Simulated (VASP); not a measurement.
# InSb (l) (Imm2) in VASP: further runs

InSb (l) is run at these levels: LDA; tasks: single point.

All numbers are computed with VASP 6.6.1; they aren't measurements. Logs are shortened: lines on timing, memory, paths and dates and some standing lists are left out, and cuts for length are marked.

### Step 1. The cell of the first run

It takes space group Imm2 (No. 44, orthorhombic). The conventional cell has a = 4.532 Å, b = 4.596 Å, c = 6.409 Å, α = 90.00°, β = 90.00°, γ = 90.00°. Within 3.7 Å of In (site symmetry mm2) lie 4 Sb at 2.78 to 2.80 Å. Sb (site symmetry mm2) has 4 In at 2.78 to 2.80 Å within 3.7 Å.

### Step 2. Single point, LDA

INCAR

```
PREC = Accurate ; ENCUT = 500
EDIFF = 1E-6 ; ISMEAR = 0
SIGMA = 0.1 ; LREAL = F
LASPH = T ; NELM = 120
ALGO = Normal ; ISIF = 2
LWAVE = F ; LCHARG = F
GGA = CA ; NBANDS = 26
GGA_COMPAT = F
```

KPOINTS

```
regular mesh
0
Gamma
  4 4 4
```

POSCAR

```
InSb
1.0
    4.5321696654      0.0000000000      0.0000000000
    0.0000000000      6.4094558078      0.0000000000
    0.0000000000      0.0000000000      4.5958973413
In Sb
2 2
Direct
    0.0000000000      0.0000000000      0.0000000000
    0.5000000000      0.5000000000      0.5000000000
    0.0000000000      0.2500000000      0.5000000000
    0.5000000000      0.7500000000      0.0000000000
```

Potentials or basis: VASP PAW LDA potentials, release 64 (In_d, Sb).

Command:

```console
$ cat potpaw_LDA.64/In_d/POTCAR potpaw_LDA.64/Sb/POTCAR > POTCAR
$ mpirun -np 1 vasp_std > vasp.out
```

OUTCAR:

```text
PREC = Accurate
   ENCUT = 500
   EDIFF = 1E-6
   ISMEAR = 0
   LREAL = F
   LASPH = T
   NELM = 120
   ISIF = 2
   GGA = CA

 ion  position               nearest neighbor table
   1  0.000  0.000  0.000-   4 2.78   4 2.78   3 2.80   3 2.80
   2  0.500  0.500  0.500-   3 2.78   3 2.78   4 2.80   4 2.80
   3  0.000  0.250  0.500-   2 2.78   2 2.78   1 2.80   1 2.80
   4  0.500  0.750  0.000-   1 2.78   1 2.78   2 2.80   2 2.80

  LATTYP: Found a simple orthorhombic cell.
 ALAT       =     4.5321696654
 B/A-ratio  =     1.0140611850
 C/A-ratio  =     1.4142135624

  Lattice vectors:

 A1 = (  -4.5321696654,   0.0000000000,   0.0000000000)
 A2 = (   0.0000000000,   0.0000000000,   4.5958973413)
 A3 = (   0.0000000000,   6.4094558078,   0.0000000000)

Analysis of symmetry for initial positions (statically):
=====================================================================
 Subroutine PRICEL returns following result:

  LATTYP: Found a body centered orthorhombic cell.
 ALAT       =     4.5321696654
 B/A-ratio  =     1.0140611850
 C/A-ratio  =     1.4142135624

  Lattice vectors:

 A1 = (   2.2660848327,   3.2047279039,   2.2979486706)
 A2 = (  -2.2660848327,   3.2047279039,  -2.2979486706)
 A3 = (  -2.2660848327,  -3.2047279039,   2.2979486706)

   2 primitive cells build up your supercell.

 Routine SETGRP: Setting up the symmetry group for a
 simple orthorhombic supercell.

 Subroutine GETGRP returns: Found  4 space group operations
 (whereof  4 operations were pure point group operations)
 out of a pool of  8 trial point group operations.

The static configuration has the point symmetry C_2v.

Analysis of symmetry for dynamics (positions and initial velocities):
=====================================================================
 Subroutine PRICEL returns following result:

  LATTYP: Found a body centered orthorhombic cell.
 ALAT       =     4.5321696654
 B/A-ratio  =     1.0140611850
 C/A-ratio  =     1.4142135624

  Lattice vectors:

 A1 = (   2.2660848327,   3.2047279039,   2.2979486706)
 A2 = (  -2.2660848327,   3.2047279039,  -2.2979486706)
 A3 = (  -2.2660848327,  -3.2047279039,   2.2979486706)
[... 97 lines left out ...]
   ions per type =               2   2
   NGX,Y,Z   is equivalent  to a cutoff of  13.21, 12.45, 13.02 a.u.
   NGXF,Y,Z  is equivalent  to a cutoff of  26.41, 24.90, 26.04 a.u.
 SYSTEM =  unknown system
   PREC   = accura    normal or accurate (medium, high low for compatibility)
   ISTART =      0    job   : 0-new  1-cont  2-samecut
   ICHARG =      2    charge: 1-file 2-atom 10-const
   ISPIN  =      1    spin polarized calculation?
   LNONCOLLINEAR =      F non collinear calculations
   LSORBIT =      F    spin-orbit coupling
   LASPH  =      T    aspherical Exc in radial PAW
   ENCUT  =  500.0 eV  36.75 Ry    6.06 a.u.   8.26 11.69  8.38*2*pi/ulx,y,z
   NELM   =    120;   NELMIN=  2; NELMDL= -5     # of ELM steps
   EDIFF  = 0.1E-05   stopping-criterion for ELM
   LREAL  =      F    real-space projection
   EDIFFG = 0.1E-04   stopping-criterion for IOM
   NSW    =      0    number of steps for IOM
   IBRION =     -1    ionic relax: 0-MD 1-quasi-New 2-CG
   NFREE  =      0    steps in history (QN), initial steepest desc. (CG)
   ISIF   =      2    stress and relaxation
   ISYM   =      2    0-nonsym 1-usesym 2-fastsym
   POTIM  = 0.5000    time-step for ionic-motion
   TEBEG  =    0.0;   TEEND  =   0.0 temperature during run
   PSTRESS=    0.0 pullay stress
   NELECT =      36.0000    total number of electrons
   NUPDOWN=      -1.0000    fix difference up-down
   EMIN   =  10.00;   EMAX   =-10.00  energy-range for DOS
   EFERMI =   0.00;   METHOD = LEGACY
   ISMEAR =     0;   SIGMA  =   0.10  broadening in eV -4-tet -1-fermi 0-gaus
   EFERMI_NEDOS =   21; number of points for ismear=-14 and -15
   IALGO  =     38    algorithm
   IMIX   =      4    mixing-type and parameters
     AMIX     =   0.40;   BMIX     =  1.00
     AMIX_MAG =   1.60;   BMIX_MAG =  1.00
  volume/ion in A,a.u.               =      33.38       225.23
  Fermi-wavevector in a.u.,A,eV,Ry     =   1.057653  1.998674 15.219877  1.118629
  Thomas-Fermi vector in A             =   2.192933
   LORBIT       =      0    0 simple, 1 ext, 2 COOP (PROOUT), +10 PAW based schemes
   GGA     = CA    functional components
   LHFCALC =     F    Hartree Fock is set to
   AEXX    =    0.0000 exact exchange contribution
   IVDW    =     0    specifies the selected vdW correction
   LEPSILON=     F    determine dielectric tensor
   LRPA    =     F    only Hartree local field effects (RPA)
 non-spin polarized calculation
 Gauss-broadening in eV      SIGMA  =   0.10
  energy-cutoff  :      500.00
  volume of cell :      133.51
 maximum number of plane-waves:      3417
 NGX is ok and might be reduce to    36
   NGX = 17   NGY = 23   NGZ = 17

 number of electron      36.0000011 magnetization

 Free energy of the ion-electron system (eV)
  ---------------------------------------------------
  ext. energy  EPLUGINS =         0.00000000
  ---------------------------------------------------
  free energy    TOTEN  =       -16.31658926 eV

  energy without entropy =      -16.31425621  energy(sigma->0) =      -16.31542274

 E-fermi :   5.1343     XC(G=0):  -9.0648

 val. band max:        5.1220813664   @ k =   0.0000   0.0000   0.0000
 cond. band min:       5.5060176567   @ k =   0.5000   0.5000   0.0000
 fundamental gap:      0.3839362903
 Fermi energy:         5.1343471504

 k-point     1 :       0.0000    0.0000    0.0000
  band No.  band energies     occupation
      1      -9.5951      2.00000
      2      -9.5131      2.00000
      3      -9.5068      2.00000
      4      -9.5050      2.00000
      5      -9.4656      2.00000
      6      -9.4576      2.00000
[... 685 lines left out ...]
     25      11.7400      0.00000
     26      11.7400      0.00000

 [... further k-points ...]
[... 5 lines left out ...]
  --------------------------------------------------------------------------------------
  -------------------------------------------------------------------------------------
  Total        1.1774689      0.1666537      0.0005440      0.0000000      0.0000000      0.0000000
  in kB       14.1306583      1.9999907      0.0065287      0.0000000      0.0000000      0.0000000
  external PRESSURE =       5.3790592 kB  Pullay stress =       0.0000000 kB

 VOLUME and BASIS-vectors are now :
 -----------------------------------------------------------------------------
  energy-cutoff  :      500.00
  volume of cell :      133.51
      direct lattice vectors                 reciprocal lattice vectors
     4.532169665  0.000000000  0.000000000     0.220644873  0.000000000  0.000000000
     0.000000000  6.409455808  0.000000000     0.000000000  0.156019486  0.000000000
     0.000000000  0.000000000  4.595897341     0.000000000  0.000000000  0.217585365

 POSITION                                       TOTAL-FORCE (eV/Angst)
 -----------------------------------------------------------------------------------
      0.00000      0.00000      0.00000        -0.000000      0.116780     -0.000000
      2.26608      3.20473      2.29795         0.000000      0.116780      0.000000
      0.00000      1.60236      2.29795        -0.000000     -0.116780     -0.000000
      2.26608      4.80709      0.00000        -0.000000     -0.116780     -0.000000
 -----------------------------------------------------------------------------------
    total drift:                                0.000000     -0.001050      0.000000

  FREE ENERGIE OF THE ION-ELECTRON SYSTEM (eV)
  ---------------------------------------------------
  free  energy   TOTEN  =       -16.3165892638 eV

  energy  without entropy=      -16.3142562127  energy(sigma->0) =      -16.31542274
```

OSZICAR:

```text
N       E                     dE             d eps       ncg     rms          rms(c)
DAV:   1     0.287067971239E+03    0.28707E+03   -0.15229E+04  1404   0.137E+03
DAV:   2     0.887785671318E+01   -0.27819E+03   -0.27123E+03  1524   0.345E+02
DAV:   3    -0.156491674572E+02   -0.24527E+02   -0.24174E+02  1760   0.122E+02
DAV:   4    -0.165962644714E+02   -0.94710E+00   -0.94574E+00  1624   0.270E+01
DAV:   5    -0.166541847686E+02   -0.57920E-01   -0.57916E-01  2172   0.586E+00    0.637E+00
DAV:   6    -0.163845719952E+02    0.26961E+00   -0.36173E-01  1936   0.774E+00    0.353E+00
DAV:   7    -0.163203589294E+02    0.64213E-01   -0.20839E-01  2140   0.325E+00    0.797E-01
DAV:   8    -0.163164421762E+02    0.39168E-02   -0.18521E-02  1884   0.154E+00    0.518E-01
DAV:   9    -0.163165939116E+02   -0.15174E-03   -0.18279E-03  1826   0.341E-01    0.802E-02
DAV:  10    -0.163165846358E+02    0.92758E-05   -0.16721E-04  1932   0.152E-01    0.371E-02
DAV:  11    -0.163165869921E+02   -0.23563E-05   -0.17025E-05  1508   0.283E-02    0.142E-02
DAV:  12    -0.163165892272E+02   -0.22352E-05   -0.32112E-06  1410   0.169E-02    0.300E-03
DAV:  13    -0.163165892638E+02   -0.36552E-07   -0.38612E-07   802   0.625E-03
   1 F= -.16316589E+02 E0= -.16315423E+02  d E =-.233305E-02
```

It took 96 s on 1 thread of Intel Xeon 8259CL, shared host; peak memory 0.24 GiB.

What came out:

- Free energy: -16.3166 eV
- Pressure: 0.5 GPa
- Largest force: 0.117 eV/Å

Forces in eV/Å, atoms in the order of the input:
```
In   0.000  0.117  0.000
In   0.000  0.117  0.000
Sb   0.000 -0.117  0.000
Sb   0.000 -0.117  0.000
```

Caveat: spin-orbit coupling is left out, which moves the levels of the heavy elements.

### Step 3. Single point, LDA

This run uses another cell than the first one, of 33.28 Å³/atom, 0.997 times its volume.

INCAR

```
SYSTEM = InSb
ALGO = Normal
EDIFF = 1E-6
ENCUT = 500
GGA = CA
GGA_COMPAT = .FALSE.
ISIF = 2
ISMEAR = 0
LASPH = .TRUE.
LCHARG = .FALSE.
LREAL = .FALSE.
LWAVE = .FALSE.
NBANDS = 26
NELM = 120
PREC = Accurate
SIGMA = 0.1
```

KPOINTS

```
k-points
0
G
  10 8 10
  0 0 0
```

POSCAR

```
InSb
1.0
    4.5321696654      0.0000000000      0.0000000000
    0.0000000000      6.4094558078      0.0000000000
    0.0000000000      0.0000000000      4.5822419482
In Sb
2 2
Direct
    0.0000000000      0.0009719122      0.0000000000
    0.5000000000      0.5009719122      0.5000000000
    0.0000000000      0.2490280878      0.5000000000
    0.5000000000      0.7490280878      0.0000000000
```

Potentials or basis: VASP PAW LDA potentials, release 64 (In_d, Sb).

Command:

```console
$ cat potpaw_LDA.64/In_d/POTCAR potpaw_LDA.64/Sb/POTCAR > POTCAR
$ mpirun -np 1 vasp_std > vasp.out
```

OUTCAR:

```text
SYSTEM = InSb
   EDIFF = 1E-6
   ENCUT = 500
   GGA = CA
   ISIF = 2
   ISMEAR = 0
   LASPH = .TRUE.
   LREAL = .FALSE.
   NELM = 120
   PREC = Accurate

 ion  position               nearest neighbor table
   1  0.000  0.001  0.000-   4 2.78   4 2.78   3 2.79   3 2.79
   2  0.500  0.501  0.500-   3 2.78   3 2.78   4 2.79   4 2.79
   3  0.000  0.249  0.500-   2 2.78   2 2.78   1 2.79   1 2.79
   4  0.500  0.749  0.000-   1 2.78   1 2.78   2 2.79   2 2.79

  LATTYP: Found a simple orthorhombic cell.
 ALAT       =     4.5321696654
 B/A-ratio  =     1.0110481925
 C/A-ratio  =     1.4142135624

  Lattice vectors:

 A1 = (  -4.5321696654,   0.0000000000,   0.0000000000)
 A2 = (   0.0000000000,   0.0000000000,   4.5822419482)
 A3 = (   0.0000000000,   6.4094558078,   0.0000000000)

Analysis of symmetry for initial positions (statically):
=====================================================================
 Subroutine PRICEL returns following result:

  LATTYP: Found a body centered orthorhombic cell.
 ALAT       =     4.5321696654
[... 187 lines left out ...]
  ext. energy  EPLUGINS =         0.00000000
  ---------------------------------------------------
  free energy    TOTEN  =       -16.42988448 eV

  energy without entropy =      -16.42963370  energy(sigma->0) =      -16.42975909

 E-fermi :   5.1835     XC(G=0):  -9.0824

 val. band max:        5.1514423007   @ k =   0.0000   0.0000   0.0000
 cond. band min:       5.5312329338   @ k =   0.5000   0.5000   0.0000
 fundamental gap:      0.3797906331
 Fermi energy:         5.1835143404

 k-point     1 :       0.0000    0.0000    0.0000
  band No.  band energies     occupation
      1      -9.5764      2.00000
      2      -9.4862      2.00000
      3      -9.4860      2.00000
      4      -9.4851      2.00000
      5      -9.4380      2.00000
      6      -9.4364      2.00000
[... 685 lines left out ...]
     25      11.2369      0.00000
     26      11.2369      0.00000

 [... further k-points ...]
[... 5 lines left out ...]
  --------------------------------------------------------------------------------------
  -------------------------------------------------------------------------------------
  Total        0.6104945      0.4630019      0.0734106      0.0000000      0.0000000      0.0000000
  in kB        7.3483017      5.5729863      0.8836170      0.0000000      0.0000000      0.0000000
  external PRESSURE =       4.6016350 kB  Pullay stress =       0.0000000 kB

 VOLUME and BASIS-vectors are now :
 -----------------------------------------------------------------------------
  energy-cutoff  :      500.00
  volume of cell :      133.11
      direct lattice vectors                 reciprocal lattice vectors
     4.532169665  0.000000000  0.000000000     0.220644873  0.000000000  0.000000000
     0.000000000  6.409455808  0.000000000     0.000000000  0.156019486  0.000000000
     0.000000000  0.000000000  4.582241948     0.000000000  0.000000000  0.218233784

 POSITION                                       TOTAL-FORCE (eV/Angst)
 -----------------------------------------------------------------------------------
      0.00000      0.00623      0.00000        -0.000000      0.000844     -0.000000
      2.26608      3.21096      2.29112         0.000000      0.000844     -0.000000
      0.00000      1.59613      2.29112        -0.000000     -0.000844      0.000000
      2.26608      4.80086      0.00000        -0.000000     -0.000844      0.000000
 -----------------------------------------------------------------------------------
    total drift:                                0.000000     -0.001765      0.000000

  FREE ENERGIE OF THE ION-ELECTRON SYSTEM (eV)
  ---------------------------------------------------
  free  energy   TOTEN  =       -16.4298844784 eV

  energy  without entropy=      -16.4296336977  energy(sigma->0) =      -16.42975909
```

Run time: 11 min. Hardware: 1 thread of Intel Xeon 8259CL, shared host; peak memory 0.58 GiB.

What came out:

```yaml
Free_energy: -16.4299 eV
Pressure: 0.5 GPa
```

Stress tensor (GPa, compression positive):
```
0.73 0.00 0.00
0.00 0.56 0.00
0.00 0.00 0.09
```

Caveat: spin-orbit coupling is left out, which moves the levels of the heavy elements.

### Step 4. Single point, LDA

INCAR

```
PREC     = Accurate       # precision mode
ENCUT    = 500            # plane-wave cutoff, eV
EDIFF    = 1E-6           # SCF threshold, eV
ISMEAR   = 0              # smearing method
SIGMA    = 0.1            # smearing width, eV
LREAL    = F              # projectors in reciprocal space
LASPH    = T              # aspherical terms in the spheres
NELM     = 120            # most SCF steps
ALGO     = Normal         # electronic algorithm
ISIF     = 2              # what is computed and relaxed
LWAVE    = F              # write WAVECAR
LCHARG   = F              # write CHGCAR
GGA      = CA             # functional
NBANDS   = 26             # bands
GGA_COMPAT= F
```

KPOINTS

```
regular mesh
0
Gamma
  10 8 10
```

POSCAR

```
InSb
1.0
    4.5321696654      0.0000000000      0.0000000000
    0.0000000000      6.4094558078      0.0000000000
    0.0000000000      0.0000000000      4.5958973413
In Sb
2 2
Direct
    0.0000000000      0.0000000000      0.0000000000
    0.5000000000      0.5000000000      0.5000000000
    0.0000000000      0.2500000000      0.5000000000
    0.5000000000      0.7500000000      0.0000000000
```

Command:

```console
$ cat potpaw_LDA.64/In_d/POTCAR potpaw_LDA.64/Sb/POTCAR > POTCAR
$ mpirun -np 1 vasp_std > vasp.out
```

It took 12 min on 1 thread of Intel Xeon 8259CL, shared host; peak memory 0.58 GiB.

The run converged. Its results:

```yaml
Free_energy: -16.4281 eV
Pressure: 0.3 GPa
Largest_force: 0.112 eV/Å
```

Forces on the atoms (eV/Å):
```
In   0.000  0.112  0.000
In   0.000  0.112  0.000
Sb   0.000 -0.112  0.000
Sb   0.000 -0.112  0.000
```

Stress tensor (GPa, compression positive):
```
 0.98  0.00  0.00
 0.00  0.45  0.00
 0.00  0.00 -0.44
```

Levels at points of the mesh, in eV from the Fermi level:
```
           k point  band 15  band 16  band 17  band 18  band 19  band 20  band 21  band 22
(0.00, 0.00, 0.00)    -2.36    -0.32    -0.08    -0.05    -0.03     1.08     1.21     2.78
(0.50, 0.00, 0.00)    -2.88    -2.88    -1.20    -1.20     1.84     1.84     4.32     4.32
(0.00, 0.50, 0.00)    -1.60    -1.60    -1.51    -1.51     1.39     1.39     2.41     2.41
(0.50, 0.50, 0.00)    -1.14    -1.14    -1.10    -1.10     0.36     0.36     3.63     3.63
(0.00, 0.00, 0.50)    -2.89    -2.89    -1.15    -1.15     1.96     1.96     4.37     4.37
(0.50, 0.00, 0.50)    -2.38    -2.38    -2.38    -2.38     1.17     1.17     1.20     1.20
(0.00, 0.50, 0.50)    -1.09    -1.09    -1.05    -1.05     0.44     0.44     3.71     3.71
(0.50, 0.50, 0.50)    -3.02    -3.02    -2.89    -2.89     3.49     3.49     3.89     3.89
```

Caveat: spin-orbit coupling is left out, which moves the levels of the heavy elements.

### Step 5. The runs side by side

| cell | k mesh | pressure (GPa) | largest force (eV/Å) |
| --- | --- | --- | --- |
| a = 4.532, b = 6.409, c = 4.596 Å, 4 atoms | 4 × 4 × 4 | 0.5 | 0.12 |
| a = 4.532, b = 6.409, c = 4.582 Å, 4 atoms | 10 × 8 × 10 | 0.5 | - |
| a = 4.532, b = 6.409, c = 4.596 Å, 4 atoms | 10 × 8 × 10 | 0.3 | 0.11 |

Alike in all rows: task single point; level LDA; potentials or basis VASP PAW LDA potentials, release 64 (In_d, Sb); no spin polarisation; cutoff (eV) 500; smearing gaussian 0.1 eV.

Caveats: spin-orbit coupling is left out, which moves the levels of the heavy elements.

Total energies depend on the potentials used, so only differences within one code and one set of settings carry meaning.
